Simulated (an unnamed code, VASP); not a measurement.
## One calculation of Al3Pt, two programs

```xyz
4
Lattice="4.1365 0.0000 0.0000 -2.0682 3.5823 0.0000 0.0000 0.0000 5.0087" Properties=species:S:1:pos:R:3 pbc="T T T"
Al    0.0000    2.3882    1.5751
Al    2.0682    1.1941    3.4336
Al    0.0000    0.0000    0.0000
Pt    0.0000    0.0000    2.5044
```

Alike in both runs: task relaxation of cell and atoms; functional PBE; k mesh 12 × 12 × 10; occupations gaussian, width 0.1 eV; no spin polarisation.

|  | VASP | unnamed code |
| --- | --- | --- |
| version | VASP 6.6.1 | unnamed code |
| potentials or method | VASP PAW PBE potentials, release 64 (Al, Pt) | scalar-relativistic, plane waves, PAW |
| plane-wave cutoff (eV) | 600 | 420 |
| valence electrons in the cell | 19 | 27 |

VASP gave:

```
gap on the k mesh at the Fermi level, each at its own relaxed structure (eV)  : none
relaxed volume (Å³/atom)                                                      : 18.59
relaxed length of the cell vector where the two differ most in proportion (Å) : 5.021
```

Problem. Estimate the unnamed code's values.

Solution. gap on the k mesh at the Fermi level, each at its own relaxed structure (eV): none; relaxed volume (Å³/atom): 18.60; relaxed length of the cell vector where the two differ most in proportion (Å): 5.023.

A gap of «none» marks a metal or a gap that the smearing closes. VASP's potentials hold 19 valence electrons a cell and the unnamed code's 27, so a difference there can come from the potentials and not from the codes.

Neither program's run includes spin-orbit coupling.

Cost of the runs:

|  | VASP | unnamed code |
| --- | --- | --- |
| wall time | not given | 103 s |
| run on | 1 core | 1 thread |
| processor | Intel Xeon Platinum 8259CL (Skylake/Cascade Lake) | Intel Xeon at 2.5 GHz (Skylake/Cascade Lake) |
| launch command | `mpirun -np 1 vasp_std > vasp.out` | `dft run input.yaml --threads 1 --pin off --max-ram 2560MiB --backend cpu --events-out ev --progress --plain --runs-dir out` |

Each time is that of a single run on a shared host, so it is rough. The unnamed code's time covers its whole relaxation, of 4 steps. The unnamed code was a development build.
